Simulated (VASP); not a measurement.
# TiO2 (C2/c) in VASP: notebook, part 2 of 2

VASP 6.6.1.

### Step 4. Single point, r2SCAN+D3(BJ)

This run uses another cell than the first one, of 11.24 Å³/atom.

File POSCAR:

```
TiO2
1.0
    2.6694575438     -2.6700790292      0.0000000000
    2.6694575438      2.6700790292      0.0000000000
   -2.5979373936      0.0000000000      4.7318125937
Ti O
2 4
Direct
    0.1341100000      0.8658900000      0.2500000000
    0.8658900000      0.1341100000      0.7500000000
    0.3312200000      0.0887600000      0.6671500000
    0.6687800000      0.9112400000      0.3328500000
    0.9112400000      0.6687800000      0.8328500000
    0.0887600000      0.3312200000      0.1671500000
```

File INCAR.step1:

```
SYSTEM = TiO2
  ALGO = Normal
  EDIFF = 1E-4
  ENCUT = 520
  GGA = PE
  ISMEAR = -1
  LASPH = .True.
  LCHARG = .False.
  LREAL = .False.
  LWAVE = .True.
  NBANDS = 33
  NELM = 60
  PREC = Accurate
  SIGMA = 0.02
```

File INCAR.step2:

```
SYSTEM = TiO2
  ALGO = Normal
  EDIFF = 1E-7
  ENCUT = 520
  ISIF = 2
  ISMEAR = -1
  ISTART = 1
  IVDW = 12
  LASPH = .True.
  LCHARG = .False.
  LMIXTAU = .True.
  LREAL = .False.
  LWAVE = .False.
  METAGGA = R2SCAN
  NBANDS = 33
  NELM = 60
  PREC = Accurate
  SIGMA = 0.02
  VDW_A1 = 0.49484001
  VDW_A2 = 5.73083694
  VDW_S6 = 1.0
  VDW_S8 = 0.78981345
```

File KPOINTS:

```
k-points
0
Gamma
  6 6 4
  0 0 0
```

Potentials or basis: VASP PAW PBE potentials, release 64 (Ti_sv, O).

Started as:

```
$ cat potpaw_PBE.64/Ti_sv/POTCAR potpaw_PBE.64/O/POTCAR > POTCAR
$ cp INCAR.step1 INCAR
$ mpirun -np 1 vasp_std > vasp.out
$ cp INCAR.step2 INCAR
$ mpirun -np 1 vasp_std > vasp.out
```

OUTCAR:

```text
SYSTEM = TiO2
   EDIFF = 1E-7
   ENCUT = 520
   ISIF = 2
   ISMEAR = -1
   ISTART = 1
   IVDW = 12
   LASPH = .True.
   LREAL = .False.
   METAGGA = R2SCAN
   NELM = 60
   PREC = Accurate
 IVDW          = 12

 ion  position               nearest neighbor table
   1  0.134  0.866  0.250-   4 1.91   6 1.91   6 1.95   4 1.95   3 1.98   5 1.98
   2  0.866  0.134  0.750-   5 1.91   3 1.91   5 1.95   3 1.95   6 1.98   4 1.98
   3  0.331  0.089  0.667-   2 1.91   2 1.95   1 1.98
   4  0.669  0.911  0.333-   1 1.91   1 1.95   2 1.98
   5  0.911  0.669  0.833-   2 1.91   2 1.95   1 1.98
   6  0.089  0.331  0.167-   1 1.91   1 1.95   2 1.98

  LATTYP: Found a base centered monoclinic cell.
 ALAT       =     5.3389150876
 B/A-ratio  =     1.0002328134
 C/A-ratio  =     1.0110828889
 COS(beta)  =    -0.4812701284

  Lattice vectors:

 A1 = (   2.6694575438,  -2.6700790292,   0.0000000000)
 A2 = (   2.6694575438,   2.6700790292,   0.0000000000)
 A3 = (  -2.5979373936,   0.0000000000,   4.7318125937)

Analysis of symmetry for initial positions (statically):
=====================================================================
 Subroutine PRICEL returns:
 Original cell was already a primitive cell.

 Routine SETGRP: Setting up the symmetry group for a
[... 184 lines left out ...]
 k-point     1 :       0.0000    0.0000    0.0000
  band No.  band energies     occupation
      1     -55.4001      2.00000
      2     -55.3350      2.00000
      3     -30.8412      2.00000
      4     -30.5772      2.00000
      5     -30.5772      2.00000
      6     -30.5052      2.00000
[... 853 lines left out ...]
     32       9.7262      0.00000
     33       9.9430      0.00000

 [... further k-points ...]

------------------------ aborting loop because EDIFF is reached ----------------------------------------

 Edisp (eV)   -0.65172

 E8    (eV) :    -0.2014

  FORCE on cell =-STRESS in cart. coord.  units (eV):
  Direction    XX          YY          ZZ          XY          YZ          ZX
  --------------------------------------------------------------------------------------
  -------------------------------------------------------------------------------------
  Total       0.92212     0.89386     1.12081     0.00000     0.00000     0.05987
  in kB      21.90258    21.23116    26.62179     0.00000     0.00000     1.42202
  external pressure =       23.25 kB  Pullay stress =        0.00 kB

 VOLUME and BASIS-vectors are now :
 -----------------------------------------------------------------------------
  energy-cutoff  :      520.00
  volume of cell :       67.45
      direct lattice vectors                 reciprocal lattice vectors
     2.669457544 -2.670079029  0.000000000     0.187303972 -0.187260375  0.102836700
     2.669457544  2.670079029  0.000000000     0.187303972  0.187260375  0.102836700
    -2.597937394  0.000000000  4.731812594     0.000000000  0.000000000  0.211335504

 POSITION                                       TOTAL-FORCE (eV/Angst)
 -----------------------------------------------------------------------------------
      2.01997      1.95391      1.18295        -0.000000      0.145144      0.000000
      0.72100     -1.95391      3.54886        -0.000000     -0.145144      0.000000
     -0.61210     -0.64739      3.15683        -0.039362      0.015984      0.046835
      3.35307      0.64739      1.57498         0.039362     -0.015984     -0.046835
      2.05410     -0.64739      3.94089         0.039362      0.015984     -0.046835
      0.68687      0.64739      0.79092        -0.039362     -0.015984      0.046835
 -----------------------------------------------------------------------------------
    total drift:                               -0.000000      0.000000     -0.000000

  FREE ENERGIE OF THE ION-ELECTRON SYSTEM (eV)
  ---------------------------------------------------
  free  energy   TOTEN  =       -70.4878250521 eV

  energy  without entropy=      -70.4878250521  energy(sigma->0) =      -70.48782505
```

OUTCAR.step1:

```text
SYSTEM = TiO2
   EDIFF = 1E-4
   ENCUT = 520
   GGA = PE
   ISMEAR = -1
   LASPH = .True.
   LREAL = .False.
   NELM = 60
[... 1102 lines left out ...]
      3.35307      0.64739      1.57498         0.032732     -0.016998     -0.134845
      2.05410     -0.64739      3.94089         0.032732      0.016998     -0.134845
      0.68687      0.64739      0.79092        -0.032732     -0.016998      0.134845
 -----------------------------------------------------------------------------------
    total drift:                               -0.000000      0.000000     -0.000000

  FREE ENERGIE OF THE ION-ELECTRON SYSTEM (eV)
  ---------------------------------------------------
  free  energy   TOTEN  =       -53.7923908264 eV

  energy  without entropy=      -53.7923908264  energy(sigma->0) =      -53.79239083
```

Run time: 9.7 min. Hardware: 1 thread of Intel Xeon 8259CL, shared host; peak memory 0.24 GiB.

Results:

- Free energy: -70.4878 eV
- Pressure: 2.3 GPa
- Largest force: 0.145 eV/Å
- Band gap on the k mesh: 2.57 eV (least direct gap 2.92 eV)
- Dispersion energy per atom: -0.109 eV

Forces on the atoms (eV/Å):
```
Ti   0.000  0.145  0.000
Ti   0.000 -0.145  0.000
O   -0.039  0.016  0.047
O    0.039 -0.016 -0.047
O    0.039  0.016 -0.047
O   -0.039 -0.016  0.047
```

Caveat: the PAW data sets were made with another functional, which shifts forces and pressure a little.

### Step 5. Summary

| cell | gap on the mesh (eV) | pressure (GPa) | largest force (eV/Å) |
| --- | --- | --- | --- |
| a = 3.668, b = 3.668, c = 5.244 Å, angles 109.9, 109.9, 90.0°, 6 atoms | 2.79 | 27.3 | 0.69 |
| a = 3.722, b = 3.722, c = 5.322 Å, angles 109.9, 109.9, 90.0°, 6 atoms | 2.68 | 13.5 | 0.35 |
| a = 3.776, b = 3.776, c = 5.398 Å, angles 109.9, 109.9, 90.0°, 6 atoms | 2.57 | 2.3 | 0.15 |

Alike in all rows: task single point; level r2SCAN+D3(BJ); potentials or basis VASP PAW PBE potentials, release 64 (Ti_sv, O); no spin polarisation; k mesh 6 × 6 × 4; cutoff (eV) 520; smearing fermi-dirac 0.02 eV.

Caveats: the PAW data sets were made with another functional, which shifts forces and pressure a little; the cell stands under pressure (at least some runs).

Total energies depend on the potentials used, so only differences within one code and one set of settings carry meaning.
